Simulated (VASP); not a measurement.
Set up this calculation in VASP 6.6.1, as the native input.

* Task: single point
* Functional: PBE
* Potentials or basis: VASP PAW PBE potentials, release 64 (Mg, Se)
* Cutoff: 600 eV
* k mesh: 7 × 7 × 10
* Occupations: gaussian, width 0.021 eV
* Spin: no spin polarisation
* Dipole correction: no
* Further INCAR settings: ALGO = Normal; EDIFF = 1e-06; NBANDS = 11

The structure of MgSe lies in POSCAR:

```
MgSe
1.0
    4.4902595100      0.0000000000      0.0000000000
   -2.2451297500      3.8886788000      0.0000000000
    0.0000000000      0.0000000000      2.7588116000
Mg Se
1 1
Direct
    0.0000000000      0.0000000000      0.0000000000
    0.6666666700      0.3333333300      0.5000000000
```

One way to write it, as run:

INCAR

```
SYSTEM = MgSe
PREC = Accurate ; ENCUT = 600
EDIFF = 1E-6 ; ISMEAR = 0
SIGMA = 0.020999999999999998 ; LREAL = .FALSE.
LASPH = .TRUE. ; NELM = 120
ALGO = Normal ; ISIF = 2
LWAVE = .FALSE. ; LCHARG = .FALSE.
GGA = PE ; NBANDS = 11
GGA_COMPAT = .FALSE.
```

KPOINTS

```
Automatic mesh
0
G
  7 7 10
  0 0 0
```

Potentials or basis: VASP PAW PBE potentials, release 64 (Mg, Se).

Command:

```console
$ cat potpaw_PBE.64/Mg/POTCAR potpaw_PBE.64/Se/POTCAR > POTCAR
$ mpirun -np 1 vasp_std > vasp.out
```

Results of the run:

```json
{"Pressure": "2.7 GPa", "Band gap on the k mesh": "zero (bands 4 and 5 overlap by 2.54 eV)"}
```

Caveat: the stress differs along the axes, from -2 to 12 GPa.

Run time: 29 s on 1 thread of Intel Xeon 8259CL (shared host), peak memory 0.2 GiB.
